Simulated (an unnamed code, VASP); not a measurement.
# Two plane-wave programs on Ta4N3

Contents of INCAR:

```
PREC = Accurate
ENCUT = 520
EDIFF = 1E-6
ISMEAR = 0
SIGMA = 0.1
LREAL = False
LASPH = True
NELM = 80
ALGO = Normal
ISIF = 2
LWAVE = False
LCHARG = False
GGA = PE
NBANDS = 38
```

The input KPOINTS:

```
Automatic mesh
0
Gamma
  6 6 2
```

POSCAR

```
Ta4N3
1.0
    4.3064384700      0.0000000000      0.0000000000
   -2.1532192300      3.7294851100      0.0000000000
    0.0000000000      0.0000000000      7.5125056000
Ta N
4 3
Direct
    0.0000000000      0.0000000000      0.5000000000
    0.0000000000      0.0000000000      0.0000000000
    0.0000000000      0.0000000000      0.2435982300
    0.0000000000      0.0000000000      0.7564017700
    0.5000000000      0.0000000000      0.0000000000
    0.0000000000      0.5000000000      0.0000000000
    0.5000000000      0.5000000000      0.0000000000
```

Input for the unnamed code:

```yaml
crystal:
  lattice:
    - [4.30643847, 0.0, 0.0]
    - [-2.15321923, 3.72948511, 0.0]
    - [0.0, 0.0, 7.5125056]
  atoms:
    - { symbol: Ta, position: [0.0, 0.0, 0.5] }
    - { symbol: Ta, position: [0.0, 0.0, 0.0] }
    - { symbol: Ta, position: [0.0, 0.0, 0.24359823] }
    - { symbol: Ta, position: [0.0, 0.0, 0.75640177] }
    - { symbol: "N", position: [0.5, 0.0, 0.0] }
    - { symbol: "N", position: [0.0, 0.5, 0.0] }
    - { symbol: "N", position: [0.5, 0.5, 0.0] }
basis:
  ecutwfc: 420
kpoints:
  mp_grid: { grid: [6, 6, 2] }
hamiltonian:
  xc: pbe
scf:
  occupations: { method: gaussian, width: 0.1 }
  lower_state_search: "off"
output:
  forces: true
  stress: true
  eigenvalues: true
```

Alike in both runs: task single point; functional PBE; k mesh 6 × 6 × 2; occupations gaussian, width 0.1 eV; no spin polarisation.

```csv
,VASP,unnamed code
version,VASP 6.6.1,unnamed code
potentials or method,"VASP PAW PBE potentials, release 64 (Ta_pv, N), cutoff 520 eV","scalar-relativistic, plane waves, PAW"
valence electrons in the cell,59,67
```

The unnamed code gave:

* gap on the k mesh at the Fermi level (eV): none
* rms of the force components (eV/Å): 4.470

Problem. What did VASP give for the same quantities?

Solution. gap on the k mesh at the Fermi level (eV): none; rms of the force components (eV/Å): 4.142.

Atom by atom the forces differ by 0.328 eV/Å (rms over components). A gap of «none» marks a metal or a gap that the smearing closes. VASP's potentials hold 59 valence electrons a cell and the unnamed code's 67, so a difference there can come from the potentials and not from the codes.

The k mesh is coarse, so the values compare programs but aren't converged. Spin-orbit coupling is off throughout.

Cost of the runs:

- unnamed code: 2 s of wall time on 1 thread of an Intel Xeon 6975P-C (Granite Rapids), started by `dft run input.yaml --threads 1 --pin off --max-ram 2560MiB --backend cpu --events-out ev --progress --plain --runs-dir out`.

Each time is that of a single run on a shared host, so it is rough. A time includes anything else that the run computed. The unnamed code was a development build.
